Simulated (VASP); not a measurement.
Here is a VASP 6.6.1 calculation.

INCAR

```
PREC = Accurate
ENCUT = 520
EDIFF = 1E-6
ISMEAR = -1
SIGMA = 0.05
LREAL = False
LASPH = True
NELM = 150
ALGO = Fast
ISIF = 2
LWAVE = False
LCHARG = False
ISPIN = 2
MAGMOM = 7
LORBIT = 11
LMAXMIX = 6
GGA = CA
NBANDS = 19
```

File KPOINTS:

```
Automatic mesh
0
Gamma
  9 9 9
```

POSCAR

```
Gd
1.0
   -1.9836618701      1.9836618701      1.9836618701
    1.9836618701     -1.9836618701      1.9836618701
    1.9836618701      1.9836618701     -1.9836618701
Gd
1
Direct
    0.0000000000      0.0000000000      0.0000000000
```

Potentials or basis: VASP PAW PBE potentials, release 64 (Gd).

Command:

```console
$ cat potpaw_PBE.64/Gd/POTCAR > POTCAR
$ mpirun -np 1 vasp_std > vasp.out
```

**Question.** What does it give for the pressure?

**Answer.** -2.3 GPa.

**Question.** Estimate the site moments.

**Answer.** Gd +6.94 μB.

Caveat: the PAW data sets were made with another functional, which shifts forces and pressure a little. The state reached can hang on the start; a lower one may exist.

Timing: the LDA single point behind this took 3 min on one MPI rank of Intel Xeon Platinum 8375C (Ice Lake). The host was shared with other jobs.
